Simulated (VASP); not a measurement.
## CdF2: single point with r2SCAN

CdF2:

```xyz
3
Lattice="-0.0204 2.6872 2.6872 2.6872 -0.0204 2.6872 2.6872 2.6872 -0.0204" Properties=species:S:1:pos:R:3 pbc="T T T"
Cd    0.0000    0.0000    0.0000
F     1.3402    1.3402    1.3402
F     4.0138    4.0138    4.0138
```

This cell differs from its parent crystal: epitaxial 111 strain +0.5%.

```
Program             : VASP 6.6.1
Task                : single point
Functional          : r2SCAN
Potentials or basis : VASP PAW PBE potentials, release 64 (Cd, F)
Cutoff              : 520 eV
k mesh              : 8 × 8 × 8
Occupations         : gaussian, width 0.01 eV
Spin                : no spin polarisation
```

| Quantity | Value |
| --- | --- |
| Pressure | 0.6 GPa |
| Largest force | 0.013 eV/Å |
| Band gap on the k mesh | 3.74 eV (least direct gap 4.21 eV) |

Forces on the atoms (eV/Å):
```
Cd   0.000  0.000  0.000
F    0.008  0.008  0.008
F   -0.008 -0.008 -0.008
```

Stress tensor (GPa, compression positive):
```
0.58 0.22 0.22
0.22 0.58 0.22
0.22 0.22 0.58
```

Levels at points of the mesh, in eV from the valence-band top:
| k point | band 11 | band 12 | band 13 | band 14 | band 15 | band 16 |
| --- | --- | --- | --- | --- | --- | --- |
| (0.00, 0.00, 0.00) | -0.52 | -0.52 | -0.48 | 3.74 | 13.52 | 13.52 |
| (0.50, 0.00, 0.00) | -1.83 | -0.40 | -0.39 | 7.94 | 9.67 | 15.52 |
| (0.50, 0.50, 0.00) | -0.51 | -0.10 | -0.08 | 8.84 | 10.52 | 12.18 |
| (0.50, 0.50, 0.50) | -1.84 | -0.43 | -0.43 | 8.01 | 9.73 | 15.50 |

It took 98 s on 1 thread of AMD EPYC 9R45 96-Core Processor (Zen 5) (shared host), peak memory 0.16 GiB.

Caveat: the cell differs from its parent crystal (epitaxial 111 strain +0.5%); the PAW data sets were made with another functional, which shifts forces and pressure a little. A k mesh can miss the band edges.
